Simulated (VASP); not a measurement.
# NiI2 (R-3m) in VASP: notebook, part 2 of 2

VASP 6.6.1. The steps go on from the part before.

**4. Single point, LDA+U, collinear spin, antiferromagnetic start**

Contents of INCAR:

```
SYSTEM = NiI2
PREC = Accurate
ENCUT = 520
EDIFF = 1E-6
ISMEAR = 0
SIGMA = 0.05
LREAL = .False.
LASPH = .True.
NELM = 150
ALGO = Normal
ISIF = 2
LWAVE = .False.
LCHARG = .False.
ISPIN = 2
MAGMOM = 2 -2 0 0 0 0
LORBIT = 11
LMAXMIX = 4
LDAU = .True.
LDAUTYPE = 2
LDAUL = 2 -1
LDAUU = 7.2 0
LDAUJ = 0 0
LDAUPRINT = 1
NBANDS = 37
```

Contents of KPOINTS:

```
Automatic mesh
0
Gamma
  4 4 2
  0 0 0
```

Contents of POSCAR:

```
NiI2
1.0
    1.9368721813      1.1182536753      6.6153351981
   -1.9368721813      1.1182536753      6.6153351981
    0.0000000000     -4.4730147010     13.2306703963
Ni I
2 4
Direct
    1.0000000000      1.0000000000      1.0000000000
    1.0000000000      1.0000000000      0.5000000000
    0.2568162273      0.2568162273      0.1284081137
    0.7431837727      0.7431837727      0.3715918863
    0.2568162273      0.2568162273      0.6284081137
    0.7431837727      0.7431837727      0.8715918863
```

Potentials or basis: VASP PAW LDA potentials, release 64 (Ni, I).

Command:

```sh
$ cat potpaw_LDA.64/Ni/POTCAR potpaw_LDA.64/I/POTCAR > POTCAR
$ mpirun -np 1 vasp_std > vasp.out
```

OUTCAR:

```text
SYSTEM = NiI2
   PREC = Accurate
   ENCUT = 520
   EDIFF = 1E-6
   ISMEAR = 0
   LREAL = .False.
   LASPH = .True.
   NELM = 150
   ISIF = 2
   ISPIN = 2
   LORBIT = 11

 ion  position               nearest neighbor table
   1  0.000  0.000  0.000-   4 2.70   5 2.70   6 2.70   6 2.70   3 2.70   3 2.70
   2  0.000  0.000  0.500-   3 2.70   6 2.70   4 2.70   4 2.70   5 2.70   5 2.70
   3  0.257  0.257  0.128-   2 2.70   1 2.70   1 2.70
   4  0.743  0.743  0.372-   1 2.70   2 2.70   2 2.70
   5  0.257  0.257  0.628-   1 2.70   2 2.70   2 2.70
   6  0.743  0.743  0.872-   2 2.70   1 2.70   1 2.70

  LATTYP: Found a base centered monoclinic cell.
 ALAT       =    13.4183681669
 B/A-ratio  =     0.2886896763
 C/A-ratio  =     0.5000251870
 COS(beta)  =    -0.1666750623
[... 1437 lines left out ...]
      0.00000      0.00000      0.00000        -0.000000      0.000000      0.000000
      0.00000     -2.23651      6.61534         0.000000      0.000000      0.000000
      0.00000     -0.00000      5.09678         0.000000     -0.005969      0.065563
      0.00000      0.00000     14.74923         0.000000      0.005969     -0.065563
      0.00000     -2.23651     11.71211         0.000000     -0.005969      0.065563
      0.00000     -2.23651     21.36456         0.000000      0.005969     -0.065563
 -----------------------------------------------------------------------------------
    total drift:                               -0.000000     -0.000000      0.000000

  FREE ENERGIE OF THE ION-ELECTRON SYSTEM (eV)
  ---------------------------------------------------
  free  energy   TOTEN  =       -15.8952457005 eV

  energy  without entropy=      -15.8952457005  energy(sigma->0) =      -15.89524570

 total charge

# of ion       s       p       d       tot
------------------------------------------
    1        0.359   0.363   8.316   9.038
    2        0.359   0.363   8.316   9.038
    3        1.516   2.780   0.026   4.321
    4        1.516   2.780   0.026   4.321
    5        1.516   2.780   0.026   4.321
    6        1.516   2.780   0.026   4.321
--------------------------------------------------
tot          6.780  11.844  16.735  35.360

 magnetization (x)

# of ion       s       p       d       tot
------------------------------------------
    1        0.006   0.004   1.495   1.506
    2       -0.006  -0.004  -1.495  -1.506
    3        0.003   0.050   0.000   0.053
    4       -0.003  -0.050  -0.000  -0.053
    5       -0.003  -0.050  -0.000  -0.053
    6        0.003   0.050   0.000   0.053
--------------------------------------------------
tot          0.000   0.000   0.000   0.000
```

OSZICAR:

```text
N       E                     dE             d eps       ncg     rms          rms(c)
DAV:   1     0.345861954808E+03    0.34586E+03   -0.19050E+04  2072   0.119E+03
DAV:   2     0.259915925246E+02   -0.31987E+03   -0.30029E+03  2182   0.269E+02
DAV:   3    -0.118246518322E+02   -0.37816E+02   -0.36487E+02  2451   0.108E+02
[... 11 lines left out ...]
DAV:  15    -0.158952199868E+02   -0.29610E-04   -0.17324E-04  2571   0.131E-01    0.431E-02
DAV:  16    -0.158952324258E+02   -0.12439E-04   -0.21993E-05  3068   0.654E-02    0.182E-02
DAV:  17    -0.158952419924E+02   -0.95666E-05   -0.11541E-05  3195   0.459E-02    0.708E-03
DAV:  18    -0.158952439755E+02   -0.19831E-05   -0.52209E-06  2812   0.218E-02    0.446E-03
DAV:  19    -0.158952453748E+02   -0.13993E-05   -0.13435E-06  1885   0.209E-02    0.506E-03
DAV:  20    -0.158952457005E+02   -0.32568E-06   -0.20148E-06  2291   0.119E-02
   1 F= -.15895246E+02 E0= -.15895246E+02  d E =-.154131E-10  mag=     0.0000
```

stdout:

```text
POSCAR found type information on POSCAR NiI
 POSCAR found :  2 types and       6 ions
 scaLAPACK will be used
 LDA part: xc-table for (Slater(with rela. corr.)+CA(PZ))
 , standard interpolation
 -----------------------------------------------------------------------------
|                                                                             |
|           W    W    AA    RRRRR   N    N  II  N    N   GGGG   !!!           |
|           W    W   A  A   R    R  NN   N  II  NN   N  G    G  !!!           |
|           W    W  A    A  R    R  N N  N  II  N N  N  G       !!!           |
|           W WW W  AAAAAA  RRRRR   N  N N  II  N  N N  G  GGG   !            |
|           WW  WW  A    A  R   R   N   NN  II  N   NN  G    G                |
|           W    W  A    A  R    R  N    N  II  N    N   GGGG   !!!           |
|                                                                             |
|     Your reciprocal lattice and k-lattice belong to different lattice       |
|     classes:                                                                |
|                                                                             |
|        The reciprocal lattice is base-centered monoclinic,                  |
|        whereas your k-lattice is rhombohedral (trigonal).                   |
|                                                                             |
|     Results are often still useful ...                                      |
|                                                                             |
 -----------------------------------------------------------------------------

 POSCAR, INCAR and KPOINTS ok, starting setup
 FFT: planning ... GRIDC
 FFT: planning ... GRID_SOFT
 FFT: planning ... GRID
 WAVECAR not read
 entering main loop
```

Wall time 18 min (1 thread of Intel Xeon Platinum 8259CL at 2.50GHz (Skylake/Cascade Lake), shared host); peak memory 0.57 GiB.

Results:

| Property | Result |
| --- | --- |
| Free energy | -15.8952 eV |
| Pressure | -0.9 GPa |
| Largest force | 0.066 eV/Å |
| Band gap on the k mesh | 1.28 eV |
| Net moment | 0.00 μB per cell |
| Site moments | Ni +1.51, -1.51; I +0.05, -0.05 (each value once) μB |
| Valence electrons inside the program's atomic spheres | Ni 9.04; I 4.32 |

Forces on the atoms (eV/Å):
```
Ni   0.000  0.000  0.000
Ni   0.000  0.000  0.000
I    0.000 -0.006  0.066
I    0.000  0.006 -0.066
I    0.000 -0.006  0.066
I    0.000  0.006 -0.066
```

Levels at points of the mesh, in eV from the valence-band top:
Spin up:
```tsv
k point	band 21	band 22	band 23	band 24	band 25	band 26	band 27	band 28
(0.00, 0.00, 0.00)	-0.27	-0.25	-0.16	-0.15	1.75	1.82	3.52	4.08
(0.50, 0.00, 0.00)	-1.81	-1.54	-0.62	-0.34	1.74	1.81	2.71	3.54
(0.50, 0.50, 0.00)	-0.27	-0.27	-0.12	-0.08	1.93	1.94	2.72	4.95
(0.00, 0.00, 0.50)	-0.92	-0.80	-0.42	-0.20	1.45	1.79	4.32	4.42
(0.50, 0.00, 0.50)	-2.05	-1.46	-1.33	-0.57	1.28	1.75	4.30	4.51
(0.50, 0.50, 0.50)	-1.25	-1.03	-1.00	0.00	1.39	1.93	4.09	4.19
```
Spin down:
```
           k point  band 20  band 21  band 22  band 23  band 24  band 25  band 26  band 27  band 28  band 29
(0.00, 0.00, 0.00)    -0.56    -0.27    -0.25    -0.16    -0.15     1.75     1.82     3.52     4.08     4.74
(0.50, 0.00, 0.00)    -1.88    -1.81    -1.54    -0.62    -0.34     1.74     1.81     2.71     3.54     4.96
(0.50, 0.50, 0.00)    -1.41    -0.27    -0.27    -0.12    -0.08     1.93     1.94     2.72     4.95     4.98
(0.00, 0.00, 0.50)    -1.12    -0.92    -0.80    -0.42    -0.20     1.45     1.79     4.32     4.42     5.89
(0.50, 0.00, 0.50)    -2.05    -2.05    -1.46    -1.33    -0.57     1.28     1.75     4.30     4.51     5.90
(0.50, 0.50, 0.50)    -1.27    -1.25    -1.03    -1.00     0.00     1.39     1.93     4.09     4.19     5.78
```

Eigenvalues of the final occupation matrices:
| site | spin | trace | eigenvalues |
| --- | --- | --- | --- |
| site 1 d | 1 | 4.92 | 0.97 0.97 0.97 1.01 1.01 |
| site 1 d | 2 | 3.42 | 0.26 0.26 0.97 0.97 0.97 |
| site 2 d | 1 | 3.42 | 0.26 0.26 0.97 0.97 0.97 |
| site 2 d | 2 | 4.92 | 0.97 0.97 0.97 1.01 1.01 |

Caveat: the k points lie up to 0.47 Å⁻¹ apart; spin-orbit coupling is left out, which moves the levels of the heavy elements.

**5. Overview**

```csv
spin,cell,k mesh,gap on the mesh (eV),pressure (GPa),moment (μB),largest force (eV/Å)
"collinear, ferromagnetic start","a = 6.983 Å, angles 32.2°, 3 atoms, atomic positions A",4 × 4 × 4,1.19,-0.8,2.00,0.08
"collinear, antiferromagnetic start","a = 13.418, b = 13.418, c = 13.966 Å, angles 16.1, 16.1, 16.6°, 6 atoms, atomic positions B",4 × 4 × 4,1.34,-0.9,0.00,0.07
"collinear, antiferromagnetic start","a = 6.983, b = 6.983, c = 13.966 Å, angles 32.2°, 6 atoms, atomic positions B",4 × 4 × 2,1.28,-0.9,0.00,0.07
```

Alike in all rows: task single point; level LDA+U; potentials or basis VASP PAW LDA potentials, release 64 (Ni, I); Ni d U = 7.2 eV; cutoff (eV) 520; smearing gaussian 0.05 eV.

Caveats: all runs use coarse meshes; spin-orbit coupling is left out, which moves the levels of the heavy elements.

Absolute energies hang on the potentials; compare differences alone.
